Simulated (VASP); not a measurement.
# Rb (I4/mmm) in VASP: further runs

Rb is run at these levels: PBEsol; tasks: single point.

All numbers are computed with VASP 6.6.1; they aren't measurements. Logs are shortened: lines on timing, memory, paths and dates and some standing lists are left out, and cuts for length are marked.

## (1) The cell of the first run

It takes space group I4/mmm (No. 139, tetragonal). The conventional cell has a = 5.909 Å, b = 5.909 Å, c = 5.462 Å, α = 90.00°, β = 90.00°, γ = 90.00°.

## (2) Single point, PBEsol

INCAR reads:

```
PREC = Accurate ; ENCUT = 500
EDIFF = 1E-6 ; ISMEAR = -1
SIGMA = 0.05 ; LREAL = False
LASPH = True ; NELM = 120
ALGO = Normal ; ISIF = 2
LWAVE = False ; LCHARG = False
GGA = PS ; NBANDS = 10
GGA_COMPAT = False
```

KPOINTS reads:

```
Automatic mesh
0
Gamma
  9 9 9
```

POSCAR reads:

```
Rb
1.0
   -2.9545100000      2.9545100000      2.7308500000
    2.9545100000     -2.9545100000      2.7308500000
    2.9545100000      2.9545100000     -2.7308500000
Rb
1
Direct
    0.0000000000      0.0000000000      0.0000000000
```

Potentials or basis: VASP PAW PBE potentials, release 64 (Rb_sv).

The run is started by

```sh
$ cat potpaw_PBE.64/Rb_sv/POTCAR > POTCAR
$ mpirun -np 1 vasp_std > vasp.out
```

OUTCAR:

```text
PREC = Accurate
   ENCUT = 500
   EDIFF = 1E-6
   ISMEAR = -1
   LREAL = False
   LASPH = True
   NELM = 120
   ISIF = 2
   GGA = PS

 ion  position               nearest neighbor table
   1  0.000  0.000  0.000-

  LATTYP: Found a body centered tetragonal cell.
 ALAT       =     5.9090200000
 C/A-ratio  =     0.9242987839

  Lattice vectors:

 A1 = (  -2.9545100000,   2.9545100000,   2.7308500000)
 A2 = (   2.9545100000,  -2.9545100000,   2.7308500000)
 A3 = (   2.9545100000,   2.9545100000,  -2.7308500000)

Analysis of symmetry for initial positions (statically):
=====================================================================
 Subroutine PRICEL returns:
 Original cell was already a primitive cell.

 Routine SETGRP: Setting up the symmetry group for a
 body centered tetragonal supercell.

 Subroutine GETGRP returns: Found 16 space group operations
 (whereof 16 operations were pure point group operations)
 out of a pool of 16 trial point group operations.

The static configuration has the point symmetry D_4h.

Analysis of symmetry for dynamics (positions and initial velocities):
=====================================================================
 Subroutine PRICEL returns:
 Original cell was already a primitive cell.

 Routine SETGRP: Setting up the symmetry group for a
 body centered tetragonal supercell.

 Subroutine GETGRP returns: Found 16 space group operations
 (whereof 16 operations were pure point group operations)
 out of a pool of 16 trial point group operations.

The dynamic configuration has the point symmetry D_4h.

 Subroutine INISYM returns: Found 16 space group operations
 (whereof 16 operations are pure point group operations),
 and found     1 'primitive' translations

----------------------------------------------------------------------------------------

                                     Primitive cell

  volume of cell :      95.3518

  direct lattice vectors                    reciprocal lattice vectors
    -2.954510000  2.954510000  2.730850000     0.000000000  0.169232800  0.183093176
     2.954510000 -2.954510000  2.730850000     0.169232800  0.000000000  0.183093176
     2.954510000  2.954510000 -2.730850000     0.169232800  0.169232800  0.000000000

  length of vectors
     4.991572939  4.991572939  4.991572939     0.249324792  0.249324792  0.239331321

  position of ions in fractional coordinates (direct lattice)
     0.000000000  0.000000000  0.000000000

  ion indices of the primitive-cell ions
   primitive index   ion index
                 1           1

----------------------------------------------------------------------------------------

 KPOINTS: Automatic mesh

Automatic generation of k-mesh.
 Grid dimensions read from file:
 generate k-points for:    9    9    9

 Generating k-lattice:

  Cartesian coordinates                     Fractional coordinates (reciprocal lattice)
     0.000000000  0.018803644  0.020343686     0.111111111  0.000000000  0.000000000
     0.018803644  0.000000000  0.020343686     0.000000000  0.111111111  0.000000000
     0.018803644  0.018803644  0.000000000     0.000000000  0.000000000  0.111111111

  Length of vectors
     0.027702755  0.027702755  0.026592369

  Shift w.r.t. Gamma in fractional coordinates (k-lattice)
     0.000000000  0.000000000  0.000000000

 Subroutine IBZKPT returns following result:
 ===========================================

 Found     75 irreducible k-points:

 Following reciprocal coordinates:
            Coordinates               Weight
  0.000000  0.000000  0.000000      1.000000
  0.111111 -0.000000  0.000000      8.000000
  0.222222  0.000000  0.000000      8.000000
  0.333333 -0.000000  0.000000      8.000000
  0.444444  0.000000  0.000000      8.000000
  0.111111  0.111111  0.000000      8.000000
[... 16 lines left out ...]
 -0.333333  0.333333  0.000000      4.000000
  0.444444  0.444444  0.000000      8.000000
 [... further k-points ...]
   k-points           NKPTS =     75   k-points in BZ     NKDIM =     75   number of bands    NBANDS=     10
   number of dos      NEDOS =    301   number of ions     NIONS =      1
   total plane-waves  NPLWV =  46656
   dimension x,y,z NGX =    36 NGY =   36 NGZ =   36
   dimension x,y,z NGXF=    72 NGYF=   72 NGZF=   72
   ions per type =               1
   NGX,Y,Z   is equivalent  to a cutoff of  11.99, 11.99, 11.99 a.u.
   NGXF,Y,Z  is equivalent  to a cutoff of  23.98, 23.98, 23.98 a.u.
 SYSTEM =  unknown system
   PREC   = accura    normal or accurate (medium, high low for compatibility)
   ISTART =      0    job   : 0-new  1-cont  2-samecut
   ICHARG =      2    charge: 1-file 2-atom 10-const
   ISPIN  =      1    spin polarized calculation?
   LNONCOLLINEAR =      F non collinear calculations
   LSORBIT =      F    spin-orbit coupling
   LASPH  =      T    aspherical Exc in radial PAW
   ENCUT  =  500.0 eV  36.75 Ry    6.06 a.u.   9.10  9.10  9.10*2*pi/ulx,y,z
   NELM   =    120;   NELMIN=  2; NELMDL= -5     # of ELM steps
   EDIFF  = 0.1E-05   stopping-criterion for ELM
   LREAL  =      F    real-space projection
[... 7 lines left out ...]
   TEBEG  =    0.0;   TEEND  =   0.0 temperature during run
   PSTRESS=    0.0 pullay stress
   NELECT =       9.0000    total number of electrons
   NUPDOWN=      -1.0000    fix difference up-down
   EMIN   =  10.00;   EMAX   =-10.00  energy-range for DOS
   EFERMI =   0.00;   METHOD = LEGACY
   ISMEAR =    -1;   SIGMA  =   0.05  broadening in eV -4-tet -1-fermi 0-gaus
   EFERMI_NEDOS =   21; number of points for ismear=-14 and -15
   IALGO  =     38    algorithm
   IMIX   =      4    mixing-type and parameters
     AMIX     =   0.40;   BMIX     =  1.00
     AMIX_MAG =   1.60;   BMIX_MAG =  1.00
  volume/ion in A,a.u.               =      95.35       643.47
  Fermi-wavevector in a.u.,A,eV,Ry     =   0.745383  1.408569  7.559338  0.555596
  Thomas-Fermi vector in A             =   1.840957
   LORBIT       =      0    0 simple, 1 ext, 2 COOP (PROOUT), +10 PAW based schemes
   GGA     = PS    functional components
   LHFCALC =     F    Hartree Fock is set to
   AEXX    =    0.0000 exact exchange contribution
   IVDW    =     0    specifies the selected vdW correction
   LEPSILON=     F    determine dielectric tensor
   LRPA    =     F    only Hartree local field effects (RPA)
 non-spin polarized calculation
  energy-cutoff  :      500.00
  volume of cell :       95.35
 maximum number of plane-waves:      2438
   NGX = 19   NGY = 19   NGZ = 19

 number of electron       9.0000000 magnetization

 Free energy of the ion-electron system (eV)
  ---------------------------------------------------
  ext. energy  EPLUGINS =         0.00000000
  ---------------------------------------------------
  free energy    TOTEN  =        -1.02289294 eV

  energy without entropy =       -1.01706465  energy(sigma->0) =       -1.01997880

 E-fermi :  -0.1367     XC(G=0):  -5.4060

 val. band max:       -0.2392965393   @ k =  -0.4444   0.4444   0.0000
 cond. band min:      -0.1179978029   @ k =  -0.4444   0.4444   0.1111
 fundamental gap:      0.1212987364
 Fermi energy:        -0.1366534168

 k-point     1 :       0.0000    0.0000    0.0000
  band No.  band energies     occupation
      1     -29.0379      2.00000
      2     -13.0889      2.00000
      3     -13.0889      2.00000
      4     -13.0883      2.00000
      5      -2.0642      2.00000
      6       3.2346      0.00000
      7       3.6397      0.00000
      8       3.6397      0.00000
      9       4.1204      0.00000
     10       4.6712      0.00000

 k-point     2 :       0.1111   -0.0000    0.0000
  band No.  band energies     occupation
      1     -29.0375      2.00000
      2     -13.0983      2.00000
      3     -13.0923      2.00000
      4     -13.0889      2.00000
      5      -1.9204      2.00000
      6       3.1558      0.00000
      7       3.3596      0.00000
      8       3.6272      0.00000
      9       4.0845      0.00000
     10       4.4457      0.00000

 k-point     3 :       0.2222    0.0000    0.0000
  band No.  band energies     occupation
      1     -29.0364      2.00000
      2     -13.1228      2.00000
      3     -13.1008      2.00000
      4     -13.0898      2.00000
      5      -1.5043      2.00000
      6       2.5774      0.00000
      7       2.8219      0.00000
      8       3.9205      0.00000
      9       4.1989      0.00000
     10       4.3386      0.00000

 k-point     4 :       0.3333   -0.0000    0.0000
  band No.  band energies     occupation
      1     -29.0353      2.00000
      2     -13.1501      2.00000
      3     -13.1104      2.00000
      4     -13.0908      2.00000
      5      -0.8625      2.00000
      6       1.7288      0.00000
      7       2.4997      0.00000
      8       4.2947      0.00000
      9       4.3850      0.00000
     10       4.4782      0.00000
[... 222 lines left out ...]
 k-point    22 :      -0.4444    0.3333    0.0000
  band No.  band energies     occupation
      1     -29.0349      2.00000
      2     -13.1595      2.00000
      3     -13.1124      2.00000
      4     -13.0902      2.00000
      5      -0.5020      1.99866
      6       1.1728      0.00000
      7       2.5696      0.00000
      8       3.8276      0.00000
      9       4.6115      0.00000
     10       4.9819      0.00000

 k-point    23 :      -0.3333    0.3333    0.0000
  band No.  band energies     occupation
      1     -29.0355      2.00000
      2     -13.1507      2.00000
      3     -13.1061      2.00000
      4     -13.0868      2.00000
      5      -0.9550      2.00000
      6       1.5333      0.00000
      7       2.8901      0.00000
      8       3.9759      0.00000
      9       4.5065      0.00000
     10       4.7569      0.00000

 k-point    24 :       0.4444    0.4444    0.0000
  band No.  band energies     occupation
      1     -29.0346      2.00000
      2     -13.1675      2.00000
      3     -13.1157      2.00000
      4     -13.0899      2.00000
      5       0.1160      0.01271
      6       0.5248      0.00000
      7       2.4965      0.00000
      8       3.7216      0.00000
      9       4.7483      0.00000
     10       5.1820      0.00000

 [... further k-points ...]

------------------------ aborting loop because EDIFF is reached ----------------------------------------

  FORCE on cell =-STRESS in cart. coord.  units (eV):
  Direction    XX          YY          ZZ          XY          YZ          ZX
  --------------------------------------------------------------------------------------
  -------------------------------------------------------------------------------------
  Total       -0.1531393     -0.1531393     -0.1317692      0.0000000     -0.0000000      0.0000000
  in kB       -2.5731705     -2.5731705     -2.2140916      0.0000000     -0.0000000      0.0000000
  external PRESSURE =      -2.4534775 kB  Pullay stress =       0.0000000 kB

 VOLUME and BASIS-vectors are now :
 -----------------------------------------------------------------------------
  energy-cutoff  :      500.00
  volume of cell :       95.35
      direct lattice vectors                 reciprocal lattice vectors
    -2.954510000  2.954510000  2.730850000     0.000000000  0.169232800  0.183093176
     2.954510000 -2.954510000  2.730850000     0.169232800  0.000000000  0.183093176
     2.954510000  2.954510000 -2.730850000     0.169232800  0.169232800  0.000000000

 POSITION                                       TOTAL-FORCE (eV/Angst)
 -----------------------------------------------------------------------------------
      0.00000      0.00000      0.00000         0.000000      0.000000     -0.000000
 -----------------------------------------------------------------------------------
    total drift:                               -0.000000      0.000000      0.000000

  FREE ENERGIE OF THE ION-ELECTRON SYSTEM (eV)
  ---------------------------------------------------
  free  energy   TOTEN  =        -1.0228929399 eV

  energy  without entropy=       -1.0170646505  energy(sigma->0) =       -1.01997880
```

Run time: 35 s. Hardware: 1 thread of Intel Xeon 8481C, shared host; peak memory 0.23 GiB.

What came out:

- Free energy: -1.0229 eV
- Pressure: -0.2 GPa
- Band gap on the k mesh: zero (an odd number of electrons rules out a gap without spin polarisation)

Levels at points of the mesh, in eV from the Fermi level:
| k point | band 1 | band 2 | band 3 | band 4 | band 5 | band 6 | band 7 | band 8 | band 9 | band 10 |
| --- | --- | --- | --- | --- | --- | --- | --- | --- | --- | --- |
| (0.00, 0.00, 0.00) | -28.90 | -12.95 | -12.95 | -12.95 | -1.93 | 3.37 | 3.78 | 3.78 | 4.26 | 4.81 |

Caveat: the PAW data sets were made with another functional, which shifts forces and pressure a little.

(Continued in part 2 of 3.)

The gap in the log of VASP goes by the Fermi energy; the results here count the filled bands.